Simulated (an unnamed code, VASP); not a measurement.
**One calculation of HfSiO4, two programs**

```
Hf Si O
1.0
     3.14349    0.00000    0.00000
    -1.57175    2.72234    0.00000
     0.00000    0.00000    6.97988
Hf Si O
1 1 4
Cartesian
  0.0000 0.0000 3.4899
  0.0000 0.0000 0.0000
  1.5717 0.9074 1.6311
  0.0000 1.8149 5.3487
  0.0000 1.8149 1.6311
  1.5717 0.9074 5.3487
```

Change from the starting cell: species swapped into the MgAlB4 type (P6/mmm, No. 191).

Alike in both runs: task relaxation of cell and atoms; functional PBE; k mesh 6 × 6 × 4; occupations gaussian, width 0.1 eV; no spin polarisation.

|  | VASP | unnamed code |
| --- | --- | --- |
| version | VASP 6.6.1 | unnamed code |
| potentials or method | VASP PAW PBE potentials, release 64 (Hf_pv, Si, O) | scalar-relativistic, plane waves, PAW |
| plane-wave cutoff (eV) | 600 | 420 |
| valence electrons in the cell | 38 | 54 |

|  | VASP | unnamed code | unnamed code less VASP |
| --- | --- | --- | --- |
| gap on the k mesh at the Fermi level, each at its own relaxed structure (eV) | none | none | - |
| relaxed volume (Å³/atom) | 10.34 | 10.45 | +0.117 |
| relaxed length of the cell vector where the two differ most in proportion (Å) | 5.524 | 5.548 | +0.0236 |

A gap of «none» marks a metal or a gap that the smearing closes. VASP's potentials hold 38 valence electrons a cell and the unnamed code's 54, so a difference there can come from the potentials and not from the codes.

The k mesh is coarse, so the values compare programs but aren't converged. Neither program's run includes spin-orbit coupling.

Time and hardware:

|  | VASP | unnamed code |
| --- | --- | --- |
| wall time | not given | 54 s |
| run on | 1 core | 1 thread |
| processor | Intel Xeon 6975P-C (Granite Rapids) | Intel Xeon Platinum 8259CL (Skylake/Cascade Lake) |
| launch command | `mpirun -np 1 vasp_std > vasp.out` | `dft run input.yaml --threads 1 --pin off --max-ram 2560MiB --backend cpu --events-out ev --progress --plain --runs-dir out` |

Each run was timed once on a shared host, so it is rough. The unnamed code's time covers its whole relaxation, of 11 steps. The unnamed code was a development build. These times show the scale of the cost.
